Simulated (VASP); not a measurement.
# Sc2GaN3 (R-3m) in VASP: relaxation of cell and atoms with PBE

Aim: the relaxation of cell and atoms of Sc2GaN3 with PBE.

Everything below comes from runs of VASP 6.6.1. Logs are shortened: lines on timing, memory, paths and dates and some standing lists are left out, and cuts for length are marked.

## Step 1: The cell of the first run

The structure is trigonal, space group R-3m (No. 166). Conventional cell: a = 5.662 Å, b = 5.662 Å, c = 8.457 Å, α = 90.00°, β = 90.00°, γ = 120.00°. Sc (site symmetry 3m) has 3 N at 2.03 Å and 1 Ga at 2.62 Å within 2.7 Å. Ga (site symmetry -3m) has 6 N at 2.16 Å and 2 Sc at 2.62 Å within 2.9 Å. N (site symmetry 2/m) has 2 Sc at 2.03 Å and 2 Ga at 2.16 Å within 2.7 Å.

The cell was generated, and may not be a known phase.

## Step 2: Relaxation of cell and atoms, PBE

Input file INCAR:

```
PREC     = Accurate       # precision mode
ENCUT    = 600            # plane-wave cutoff, eV
EDIFF    = 1E-6           # SCF threshold, eV
ISMEAR   = 0              # smearing method
SIGMA    = 0.1            # smearing width, eV
LREAL    = False          # projectors in reciprocal space
LASPH    = True           # aspherical terms in the spheres
NELM     = 80             # most SCF steps
ALGO     = Fast           # electronic algorithm
ISIF     = 3              # what is computed and relaxed
LWAVE    = False          # write WAVECAR
LCHARG   = False          # write CHGCAR
GGA      = PE             # functional
IBRION   = 2              # ionic algorithm
NSW      = 100            # ionic steps
EDIFFG   = -0.01          # ionic threshold
```

Input file KPOINTS:

```
Automatic mesh
0
Gamma
  12 12 12
```

Input file POSCAR:

```
Sc2GaN3
1.0
    2.8310142184      1.6344868211      2.8190634780
   -2.8310142184      1.6344868211      2.8190634780
    0.0000000000     -3.2689736422      2.8190634780
Sc Ga N
2 1 3
Direct
    0.1903080323      0.1903080323      0.1903080323
    0.8096919677      0.8096919677      0.8096919677
    0.5000000000      0.5000000000      0.5000000000
    0.0000000000      0.5000000000      0.5000000000
    0.5000000000      0.5000000000      0.0000000000
    0.5000000000      0.0000000000      0.5000000000
```

Potentials or basis: VASP PAW PBE potentials, release 64 (Sc_sv, Ga_d, N).

Command:

```sh
$ cat potpaw_PBE.64/Sc_sv/POTCAR potpaw_PBE.64/Ga_d/POTCAR potpaw_PBE.64/N/POTCAR > POTCAR
$ mpirun -np 1 vasp_std > vasp.out
```

OUTCAR:

```text
PREC = Accurate
   ENCUT = 600
   EDIFF = 1E-6
   ISMEAR = 0
   LREAL = False
   LASPH = True
   NELM = 80
   ISIF = 3
   GGA = PE
   IBRION = 2
   NSW = 100
   EDIFFG = -0.01

 ion  position               nearest neighbor table
   1  0.190  0.190  0.190-   4 2.03   6 2.03   5 2.03   3 2.62   2 3.22   2 3.29   2 3.29   2 3.29

   2  0.810  0.810  0.810-   4 2.03   6 2.03   5 2.03   3 2.62   1 3.22   1 3.29   1 3.29   1 3.29

   3  0.500  0.500  0.500-   4 2.16   6 2.16   6 2.16   4 2.16   5 2.16   5 2.16   1 2.62   2 2.62

   4  0.000  0.500  0.500-   1 2.03   2 2.03   3 2.16   3 2.16
   5  0.500  0.500  0.000-   1 2.03   2 2.03   3 2.16   3 2.16
   6  0.500  0.000  0.500-   1 2.03   2 2.03   3 2.16   3 2.16

  LATTYP: Found a trigonal (rhomboedric) cell.
 ALAT       =     4.3166315069
 COS(alpha) =     0.1397510639

  Lattice vectors:

 A1 = (   2.8310142184,   1.6344868211,   2.8190634780)
 A2 = (  -2.8310142184,   1.6344868211,   2.8190634780)
 A3 = (   0.0000000000,  -3.2689736422,   2.8190634780)

Analysis of symmetry for initial positions (statically):
=====================================================================
 Subroutine PRICEL returns:
 Original cell was already a primitive cell.

 Routine SETGRP: Setting up the symmetry group for a
 trigonal (rhombohedral) supercell.

 Subroutine GETGRP returns: Found 12 space group operations
 (whereof 12 operations were pure point group operations)
 out of a pool of 12 trial point group operations.

The static configuration has the point symmetry D_3d.

Analysis of symmetry for dynamics (positions and initial velocities):
=====================================================================
 Subroutine PRICEL returns:
 Original cell was already a primitive cell.

 Routine SETGRP: Setting up the symmetry group for a
 trigonal (rhombohedral) supercell.

 Subroutine GETGRP returns: Found 12 space group operations
 (whereof 12 operations were pure point group operations)
 out of a pool of 12 trial point group operations.

The dynamic configuration has the point symmetry D_3d.

 Subroutine INISYM returns: Found 12 space group operations
 (whereof 12 operations are pure point group operations),
 and found     1 'primitive' translations

----------------------------------------------------------------------------------------
[... 102 lines left out ...]
   LREAL  =      F    real-space projection
   EDIFFG = -.1E-01   stopping-criterion for IOM
   NSW    =    100    number of steps for IOM
   IBRION =      2    ionic relax: 0-MD 1-quasi-New 2-CG
   NFREE  =      1    steps in history (QN), initial steepest desc. (CG)
   ISIF   =      3    stress and relaxation
   ISYM   =      2    0-nonsym 1-usesym 2-fastsym
   POTIM  = 0.5000    time-step for ionic-motion
   TEBEG  =    0.0;   TEEND  =   0.0 temperature during run
   PSTRESS=    0.0 pullay stress
   NELECT =      50.0000    total number of electrons
   NUPDOWN=      -1.0000    fix difference up-down
   EMIN   =  10.00;   EMAX   =-10.00  energy-range for DOS
   EFERMI =   0.00;   METHOD = LEGACY
   ISMEAR =     0;   SIGMA  =   0.10  broadening in eV -4-tet -1-fermi 0-gaus
   EFERMI_NEDOS =   21; number of points for ismear=-14 and -15
   IALGO  =     68    algorithm
   IMIX   =      4    mixing-type and parameters
     AMIX     =   0.40;   BMIX     =  1.00
     AMIX_MAG =   1.60;   BMIX_MAG =  1.00
  volume/ion in A,a.u.               =      13.04        88.03
  Fermi-wavevector in a.u.,A,eV,Ry     =   1.409954  2.664427 27.047981  1.987971
  Thomas-Fermi vector in A             =   2.531957
   LORBIT       =      0    0 simple, 1 ext, 2 COOP (PROOUT), +10 PAW based schemes
   GGA     = PE    functional components
   LHFCALC =     F    Hartree Fock is set to
   AEXX    =    0.0000 exact exchange contribution
   IVDW    =     0    specifies the selected vdW correction
   LEPSILON=     F    determine dielectric tensor
   LRPA    =     F    only Hartree local field effects (RPA)
 conjugate gradient relaxation of ions
 non-spin polarized calculation
 RMM-DIIS sequential band-by-band and
 Gauss-broadening in eV      SIGMA  =   0.10
  energy-cutoff  :      600.00
  volume of cell :       78.27
 maximum number of plane-waves:      2629
   NGX = 17   NGY = 17   NGZ = 17

--------------------------------------- Ionic step        1  -------------------------------------------

 number of electron      50.0000005 magnetization

 Free energy of the ion-electron system (eV)
  ---------------------------------------------------
  ext. energy  EPLUGINS =         0.00000000
  ---------------------------------------------------
  free energy    TOTEN  =       -43.30220684 eV

  energy without entropy =      -43.30045735  energy(sigma->0) =      -43.30133209

------------------------ aborting loop because EDIFF is reached ----------------------------------------

  FORCE on cell =-STRESS in cart. coord.  units (eV):
  Direction    XX          YY          ZZ          XY          YZ          ZX
  --------------------------------------------------------------------------------------
  -------------------------------------------------------------------------------------
  Total        0.4519779      0.4519779      0.4325568     -0.0000000      0.0000000      0.0000000
  in kB        9.2522675      9.2522675      8.8547060     -0.0000000      0.0000000      0.0000000
  external PRESSURE =       9.1197470 kB  Pullay stress =       0.0000000 kB
[... 107 lines left out ...]
--------------------------------------- Ionic step        4  -------------------------------------------

 number of electron      50.0000005 magnetization

 Free energy of the ion-electron system (eV)
  ---------------------------------------------------
  ext. energy  EPLUGINS =         0.00000000
  ---------------------------------------------------
  free energy    TOTEN  =       -43.30363470 eV

  energy without entropy =      -43.30183196  energy(sigma->0) =      -43.30273333

 E-fermi :   5.5188     XC(G=0): -11.0048

 val. band max:        5.5174280086   @ k =   0.4167   0.4167   0.3333
 cond. band min:       5.5446422801   @ k =   0.4167   0.4167   0.4167
 fundamental gap:      0.0272142715
 Fermi energy:         5.5188345452

 k-point     1 :       0.0000    0.0000    0.0000
  band No.  band energies     occupation
      1     -43.8267      2.00000
      2     -43.7843      2.00000
      3     -22.7797      2.00000
      4     -22.6419      2.00000
      5     -22.5555      2.00000
      6     -22.5555      2.00000
[... 781 lines left out ...]
     29       8.3876      0.00000
     30       8.7012      0.00000

 [... further k-points ...]
[... 5 lines left out ...]
  --------------------------------------------------------------------------------------
  -------------------------------------------------------------------------------------
  Total       -0.0101257     -0.0101257      0.0400674      0.0000000      0.0000000      0.0000000
  in kB       -0.2061685     -0.2061685      0.8158126      0.0000000      0.0000000      0.0000000
  external PRESSURE =       0.1344919 kB  Pullay stress =       0.0000000 kB
[... 21 lines left out ...]
  FREE ENERGIE OF THE ION-ELECTRON SYSTEM (eV)
  ---------------------------------------------------
  free  energy   TOTEN  =       -43.3036346952 eV

  energy  without entropy=      -43.3018319557  energy(sigma->0) =      -43.30273333

 reached required accuracy - stopping structural energy minimisation
```

Run time: 34 min. Hardware: 1 thread of AMD EPYC 9755, shared host; peak memory 0.58 GiB.

What came out:

```yaml
Free_energy: -43.3036 eV
Relaxed_volume: 13.11 Å³/atom
Relaxed_cell: a = 4.324 Å, b = 4.324 Å, c = 4.324 Å, α = 82.01°, β = 82.01°, γ = 82.01°
Space_group_after_relaxing_to_0.1_Å: R-3m (No. 166)
Energy_gained_by_relaxing: 0.2 meV/atom
Ionic_steps: 4
Pressure_after_relaxing: 0.0 GPa
Largest_force_after_relaxing: 0.006 eV/Å
Band_gap_on_the_k_mesh: zero (bands 25 and 26 overlap by 0.55 eV)
```

Forces on the atoms (eV/Å):
```
Sc   0.000  0.000  0.006
Sc   0.000  0.000 -0.006
Ga   0.000  0.000  0.000
N    0.000  0.000  0.000
N    0.000  0.000  0.000
N    0.000  0.000  0.000
```

The path:
```csv
step,energy change (eV),largest force (eV/Å),pressure (GPa),volume (Å³)
1,0.0000,0.1209,0.91,78.27
2,0.0008,0.1952,-1.03,79.11
3,-0.0014,0.0193,0.04,78.64
4,-0.0014,0.0060,0.01,78.69
```

Final structure:
```
Sc Ga N
1.0
     2.83711    1.63801    2.82207
    -2.83711    1.63801    2.82207
     0.00000   -3.27602    2.82207
Sc Ga N
2 1 3
Cartesian
  0.0000 0.0000 1.6093
  0.0000 0.0000 6.8569
  0.0000 0.0000 4.2331
  -1.4186 -0.8190 2.8221
  0.0000 1.6380 2.8221
  1.4186 -0.8190 2.8221
```

The gap in the log of VASP goes by the Fermi energy; the results here count the filled bands.